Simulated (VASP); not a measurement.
A run of VASP 6.6.1 is set up as follows.

INCAR

```
SYSTEM = Pm
ALGO = Normal
EDIFF = 1E-6
ENCUT = 600
GGA = PE
GGA_COMPAT = .False.
ISIF = 2
ISMEAR = 0
ISPIN = 2
LASPH = .True.
LCHARG = .False.
LMAXMIX = 6
LORBIT = 11
LREAL = .False.
LWAVE = .False.
MAGMOM = 5.17
NBANDS = 18
NELM = 200
PREC = Accurate
SIGMA = 0.05
```

File KPOINTS:

```
k-points
0
Gamma
  8 8 8
  0 0 0
```

The input POSCAR:

```
Pm
1.0
   -2.0422017360      2.0422017360      2.0422017360
    2.0422017360     -2.0422017360      2.0422017360
    2.0422017360      2.0422017360     -2.0422017360
Pm
1
Direct
    0.0000000000      0.0000000000      0.0000000000
```

Potentials or basis: VASP PAW PBE potentials, release 64 (Pm).

The run is started by

```console
$ cat potpaw_PBE.64/Pm/POTCAR > POTCAR
$ mpirun -np 1 vasp_std > vasp.out
```

Task: Predict the net moment.

Result: 4.97 μB per cell.

Task: What does it give for the pressure?

Result: 1.8 GPa.

Caveat: the magnetic or orbital state may not be the lowest. The state reached can hang on the start; a lower one may exist.

Timing: the PBE single point behind this took 42 s on one MPI rank of Intel Xeon 8481C. The host was shared, so the time is rough.
